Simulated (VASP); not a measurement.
# Te2Mo in VASP: single point with PBEsol

Aim: the single point of Te2Mo with PBEsol.

Everything below comes from runs of VASP 6.6.1. Logs are shortened: lines on timing, memory, paths and dates and some standing lists are left out, and cuts for length are marked.

## (1) The cell of the first run

The cell holds a sheet with vacuum, 3 atoms: a = 3.491 Å, b = 3.491 Å, c = 31.040 Å, α = 90.00°, β = 90.00°, γ = 120.00°.

## (2) Single point, PBEsol

Contents of INCAR:

```
  PREC = Accurate
  ENCUT = 400
  EDIFF = 1E-6
  ISMEAR = 0
  SIGMA = 0.03
  LREAL = F
  LASPH = T
  NELM = 120
  ALGO = Normal
  ISIF = 2
  LWAVE = F
  LCHARG = F
  LDIPOL = T
  IDIPOL = 3
  DIPOL = 0.5 0.5 0.284
  GGA = PS
  NBANDS = 20
  GGA_COMPAT = F
  NELMDL = -8
```

Contents of KPOINTS:

```
Automatic mesh
0
Gamma
  12 12 1
```

Contents of POSCAR:

```
Te2Mo
1.0
    3.4910010638      0.0000000000      0.0000000000
   -1.7455005319      3.0232956059      0.0000000000
    0.0000000000      0.0000000000     31.0400000020
Te Mo
2 1
Direct
    0.6666666667      0.3333333333      0.2257304275
    0.6666666667      0.3333333333      0.3419242116
    0.3333333333      0.6666666667      0.2838273196
```

Potentials or basis: VASP PAW PBE potentials, release 64 (Te, Mo_sv).

Launch:

```console
cat potpaw_PBE.64/Te/POTCAR potpaw_PBE.64/Mo_sv/POTCAR > POTCAR
mpirun -np 1 vasp_std > vasp.out
```

OUTCAR:

```text
PREC = Accurate
   ENCUT = 400
   EDIFF = 1E-6
   ISMEAR = 0
   LREAL = F
   LASPH = T
   NELM = 120
   ISIF = 2
   GGA = PS
   NELMDL = -8

 ion  position               nearest neighbor table
   1  0.667  0.333  0.226-   3 2.70   3 2.70   3 2.70   2 3.61
   2  0.667  0.333  0.342-   3 2.70   3 2.70   3 2.70   1 3.61
   3  0.333  0.667  0.284-   2 2.70   2 2.70   2 2.70   1 2.70   1 2.70   1 2.70

  LATTYP: Found a hexagonal cell.
 ALAT       =     3.4910010638
 C/A-ratio  =     8.8914324100

  Lattice vectors:

 A1 = (   3.4910010638,   0.0000000000,   0.0000000000)
 A2 = (  -1.7455005319,   3.0232956059,   0.0000000000)
 A3 = (   0.0000000000,   0.0000000000,  31.0400000020)

Analysis of symmetry for initial positions (statically):
=====================================================================
 Subroutine PRICEL returns:
 Original cell was already a primitive cell.

 Routine SETGRP: Setting up the symmetry group for a
 hexagonal supercell.

 Subroutine GETGRP returns: Found 12 space group operations
 (whereof  6 operations were pure point group operations)
 out of a pool of 24 trial point group operations.

The static configuration has the point symmetry C_3v.
 The point group associated with its full space group is D_3h.

Analysis of symmetry for dynamics (positions and initial velocities):
=====================================================================
 Subroutine PRICEL returns:
 Original cell was already a primitive cell.

 Routine SETGRP: Setting up the symmetry group for a
 hexagonal supercell.

 Subroutine GETGRP returns: Found 12 space group operations
 (whereof  6 operations were pure point group operations)
 out of a pool of 24 trial point group operations.

The dynamic configuration has the point symmetry C_3v.
 The point group associated with its full space group is D_3h.

 Subroutine INISYM returns: Found 12 space group operations
 (whereof  6 operations are pure point group operations),
 and found     1 'primitive' translations

----------------------------------------------------------------------------------------

                                     Primitive cell

  volume of cell :     327.6063

  direct lattice vectors                    reciprocal lattice vectors
     3.491001064  0.000000000  0.000000000     0.286450786  0.165382439  0.000000000
    -1.745500532  3.023295606  0.000000000     0.000000000  0.330764877  0.000000000
     0.000000000  0.000000000 31.040000002     0.000000000  0.000000000  0.032216495

  length of vectors
     3.491001064  3.491001064 31.040000002     0.330764877  0.330764877  0.032216495

  position of ions in fractional coordinates (direct lattice)
     0.666666667  0.333333333  0.225730427
     0.666666667  0.333333333  0.341924212
     0.333333333  0.666666667  0.283827320

  ion indices of the primitive-cell ions
   primitive index   ion index
                 1           1
                 2           2
                 3           3

----------------------------------------------------------------------------------------

 KPOINTS: Automatic mesh

Automatic generation of k-mesh.
 Grid dimensions read from file:
 generate k-points for:   12   12    1

 Generating k-lattice:

  Cartesian coordinates                     Fractional coordinates (reciprocal lattice)
     0.023870899  0.013781870  0.000000000     0.083333333  0.000000000  0.000000000
     0.000000000  0.027563740  0.000000000     0.000000000  0.083333333  0.000000000
     0.000000000  0.000000000  0.032216495     0.000000000  0.000000000  1.000000000

  Length of vectors
     0.027563740  0.027563740  0.032216495

  Shift w.r.t. Gamma in fractional coordinates (k-lattice)
     0.000000000  0.000000000  0.000000000

 Subroutine IBZKPT returns following result:
 ===========================================

 Found     19 irreducible k-points:

 Following reciprocal coordinates:
            Coordinates               Weight
  0.000000  0.000000  0.000000      1.000000
  0.083333 -0.000000  0.000000      6.000000
  0.166667 -0.000000  0.000000      6.000000
  0.250000 -0.000000  0.000000      6.000000
  0.333333 -0.000000  0.000000      6.000000
  0.416667 -0.000000  0.000000      6.000000
[... 11 lines left out ...]
  0.333333  0.250000  0.000000     12.000000
  0.333333  0.333333  0.000000      2.000000
   k-points           NKPTS =     19   k-points in BZ     NKDIM =     19   number of bands    NBANDS=     20
   number of dos      NEDOS =    301   number of ions     NIONS =      3
   total plane-waves  NPLWV = 120960
   dimension x,y,z NGX =    24 NGY =   24 NGZ =  210
   dimension x,y,z NGXF=    48 NGYF=   48 NGZF=  420
   ions per type =               2   1
   NGX,Y,Z   is equivalent  to a cutoff of  11.43, 11.43, 11.25 a.u.
   NGXF,Y,Z  is equivalent  to a cutoff of  22.86, 22.86, 22.49 a.u.
 SYSTEM =  unknown system
   PREC   = accura    normal or accurate (medium, high low for compatibility)
   ISTART =      0    job   : 0-new  1-cont  2-samecut
   ICHARG =      2    charge: 1-file 2-atom 10-const
   ISPIN  =      1    spin polarized calculation?
   LNONCOLLINEAR =      F non collinear calculations
   LSORBIT =      F    spin-orbit coupling
   LASPH  =      T    aspherical Exc in radial PAW
   ENCUT  =  400.0 eV  29.40 Ry    5.42 a.u.   5.69  5.69 50.62*2*pi/ulx,y,z
   NELM   =    120;   NELMIN=  2; NELMDL= -8     # of ELM steps
   EDIFF  = 0.1E-05   stopping-criterion for ELM
   LREAL  =      F    real-space projection
   EDIFFG = 0.1E-04   stopping-criterion for IOM
   NSW    =      0    number of steps for IOM
   IBRION =     -1    ionic relax: 0-MD 1-quasi-New 2-CG
   NFREE  =      0    steps in history (QN), initial steepest desc. (CG)
   ISIF   =      2    stress and relaxation
   ISYM   =      2    0-nonsym 1-usesym 2-fastsym
   POTIM  = 0.5000    time-step for ionic-motion
   TEBEG  =    0.0;   TEEND  =   0.0 temperature during run
   PSTRESS=    0.0 pullay stress
   NELECT =      26.0000    total number of electrons
   NUPDOWN=      -1.0000    fix difference up-down
   EMIN   =  10.00;   EMAX   =-10.00  energy-range for DOS
   EFERMI =   0.00;   METHOD = LEGACY
   ISMEAR =     0;   SIGMA  =   0.03  broadening in eV -4-tet -1-fermi 0-gaus
   EFERMI_NEDOS =   21; number of points for ismear=-14 and -15
   IALGO  =     38    algorithm
   IMIX   =      4    mixing-type and parameters
     AMIX     =   0.40;   BMIX     =  1.00
     AMIX_MAG =   1.60;   BMIX_MAG =  1.00
  volume/ion in A,a.u.               =     109.20       736.93
  Fermi-wavevector in a.u.,A,eV,Ry     =   0.703529  1.329477  6.734240  0.494953
  Thomas-Fermi vector in A             =   1.788524
   LORBIT       =      0    0 simple, 1 ext, 2 COOP (PROOUT), +10 PAW based schemes
   GGA     = PS    functional components
   LHFCALC =     F    Hartree Fock is set to
   AEXX    =    0.0000 exact exchange contribution
   IVDW    =     0    specifies the selected vdW correction
   LEPSILON=     F    determine dielectric tensor
   LRPA    =     F    only Hartree local field effects (RPA)
 non-spin polarized calculation
 Gauss-broadening in eV      SIGMA  =   0.03
  energy-cutoff  :      400.00
  volume of cell :      327.61
 maximum number of plane-waves:      5988
 NGX is ok and might be reduce to    24

 dipolmoment           0.000000      0.000000     -0.000005 electrons x Angstroem

 number of electron      26.0000005 magnetization

 dipolmoment           0.000000      0.000000      0.000001 electrons x Angstroem

 Free energy of the ion-electron system (eV)
  ---------------------------------------------------
  ext. energy  EPLUGINS =         0.00000000
  ---------------------------------------------------
  free energy    TOTEN  =       -19.61334800 eV

  energy without entropy =      -19.61334800  energy(sigma->0) =      -19.61334800

 E-fermi :  -1.6796     XC(G=0):  -2.7535

 val. band max:       -2.0132465525   @ k =   0.3333   0.3333   0.0000
 cond. band min:      -0.8112292398   @ k =   0.3333   0.3333   0.0000
 fundamental gap:      1.2020173127
 Fermi energy:        -1.6795804152

 k-point     1 :       0.0000    0.0000    0.0000
  band No.  band energies     occupation
      1     -62.5366      2.00000
      2     -36.7552      2.00000
      3     -36.5999      2.00000
      4     -36.5999      2.00000
      5     -14.7961      2.00000
      6     -13.8220      2.00000
[... 12 lines left out ...]
     19       2.5658      0.00000
     20       2.9783      0.00000

 k-point     2 :       0.0833   -0.0000    0.0000
  band No.  band energies     occupation
      1     -62.5359      2.00000
      2     -36.7531      2.00000
      3     -36.6096      2.00000
      4     -36.6021      2.00000
      5     -14.6949      2.00000
      6     -13.7517      2.00000
[... 12 lines left out ...]
     19       2.6857      0.00000
     20       3.0967      0.00000

 k-point     3 :       0.1667   -0.0000    0.0000
  band No.  band energies     occupation
      1     -62.5338      2.00000
      2     -36.7471      2.00000
      3     -36.6361      2.00000
      4     -36.6083      2.00000
      5     -14.4004      2.00000
      6     -13.5473      2.00000
[... 12 lines left out ...]
     19       3.0330      0.00000
     20       3.4368      0.00000

 k-point     4 :       0.2500   -0.0000    0.0000
  band No.  band energies     occupation
      1     -62.5311      2.00000
      2     -36.7391      2.00000
      3     -36.6721      2.00000
      4     -36.6167      2.00000
      5     -13.9434      2.00000
      6     -13.2324      2.00000
[... 12 lines left out ...]
     19       3.5783      0.00000
     20       3.9957      0.00000

 k-point     5 :       0.3333   -0.0000    0.0000
  band No.  band energies     occupation
      1     -62.5283      2.00000
      2     -36.7310      2.00000
      3     -36.7076      2.00000
      4     -36.6251      2.00000
      5     -13.3908      2.00000
      6     -12.8592      2.00000
[... 12 lines left out ...]
     19       3.9253      0.00000
     20       4.0894      0.00000

 k-point     6 :       0.4167   -0.0000    0.0000
  band No.  band energies     occupation
      1     -62.5263      2.00000
      2     -36.7336      2.00000
      3     -36.7250      2.00000
      4     -36.6312      2.00000
      5     -12.8825      2.00000
      6     -12.5298      2.00000
[... 12 lines left out ...]
     19       3.9613      0.00000
     20       4.3612      0.00000

 k-point     7 :       0.5000   -0.0000    0.0000
  band No.  band energies     occupation
      1     -62.5255      2.00000
      2     -36.7431      2.00000
      3     -36.7228      2.00000
      4     -36.6333      2.00000
      5     -12.6596      2.00000
      6     -12.3919      2.00000
[... 12 lines left out ...]
     19       3.9540      0.00000
     20       4.6572      0.00000
[... 162 lines left out ...]
 k-point    15 :       0.3333    0.1667    0.0000
  band No.  band energies     occupation
      1     -62.5255      2.00000
      2     -36.7251      2.00000
      3     -36.7229      2.00000
      4     -36.6515      2.00000
      5     -12.7135      2.00000
      6     -12.4061      2.00000
[... 12 lines left out ...]
     19       4.8727      0.00000
     20       4.9235      0.00000

 k-point    16 :       0.4167    0.1667    0.0000
  band No.  band energies     occupation
      1     -62.5249      2.00000
      2     -36.7315      2.00000
      3     -36.7210      2.00000
      4     -36.6554      2.00000
      5     -12.5167      2.00000
      6     -12.2810      2.00000
[... 12 lines left out ...]
     19       4.9277      0.00000
     20       5.0995      0.00000

 k-point    17 :       0.2500    0.2500    0.0000
  band No.  band energies     occupation
      1     -62.5255      2.00000
      2     -36.7229      2.00000
      3     -36.7168      2.00000
      4     -36.6599      2.00000
      5     -12.7308      2.00000
      6     -12.4108      2.00000
[... 12 lines left out ...]
     19       4.4332      0.00000
     20       4.9773      0.00000

 k-point    18 :       0.3333    0.2500    0.0000
  band No.  band energies     occupation
      1     -62.5245      2.00000
      2     -36.7200      2.00000
      3     -36.7187      2.00000
      4     -36.6740      2.00000
      5     -12.4341      2.00000
      6     -12.2144      2.00000
[... 12 lines left out ...]
     19       3.9983      0.00000
     20       5.1497      0.00000

 k-point    19 :       0.3333    0.3333    0.0000
  band No.  band energies     occupation
      1     -62.5242      2.00000
      2     -36.7188      2.00000
      3     -36.7085      2.00000
      4     -36.6900      2.00000
      5     -12.3275      2.00000
      6     -12.1397      2.00000
[... 12 lines left out ...]
     19       3.1575      0.00000
     20       5.3495      0.00000

------------------------ aborting loop because EDIFF is reached ----------------------------------------

 vacuum level on the upper side and lower side of the slab       (xc-potential included)        -0.008        -0.008

  FORCE on cell =-STRESS in cart. coord.  units (eV):
  Direction    XX          YY          ZZ          XY          YZ          ZX
  --------------------------------------------------------------------------------------
  -------------------------------------------------------------------------------------
  Total       -0.0382154     -0.0382154      0.0148543     -0.0000000      0.0000000     -0.0000000
  in kB       -0.1868946     -0.1868946      0.0726459     -0.0000000      0.0000000     -0.0000000
  external PRESSURE =      -0.1003811 kB  Pullay stress =       0.0000000 kB

 VOLUME and BASIS-vectors are now :
 -----------------------------------------------------------------------------
  energy-cutoff  :      400.00
  volume of cell :      327.61
      direct lattice vectors                 reciprocal lattice vectors
     3.491001064  0.000000000  0.000000000     0.286450786  0.165382439  0.000000000
    -1.745500532  3.023295606  0.000000000     0.000000000  0.330764877  0.000000000
     0.000000000  0.000000000 31.040000002     0.000000000  0.000000000  0.032216495

 POSITION                                       TOTAL-FORCE (eV/Angst)
 -----------------------------------------------------------------------------------
      1.74550      1.00777      7.00667        -0.000000     -0.000000     -0.032696
      1.74550      1.00777     10.61333         0.000000     -0.000000      0.032696
     -0.00000      2.01553      8.81000         0.000000      0.000000     -0.000000
 -----------------------------------------------------------------------------------
    total drift:                                0.000000     -0.000000     -0.000063

  FREE ENERGIE OF THE ION-ELECTRON SYSTEM (eV)
  ---------------------------------------------------
  free  energy   TOTEN  =       -19.6133479976 eV

  energy  without entropy=      -19.6133479976  energy(sigma->0) =      -19.61334800

 vacuum level on the upper side and lower side of the slab         2.919         2.919
```

It used 160 s of CPU time on 1 thread of Intel Xeon 8481C, with other jobs on the host.

What came out:

```yaml
Free_energy: -19.6133 eV
Largest_force: 0.033 eV/Å
Band_gap_on_the_k_mesh: 1.20 eV
```

Forces on the atoms (eV/Å):
```
Te   0.000  0.000 -0.033
Te   0.000  0.000  0.033
Mo   0.000  0.000  0.000
```

Caveat: the PAW data sets were made with another functional, which shifts forces and pressure a little; spin-orbit coupling is left out, which moves the levels of the heavy elements.
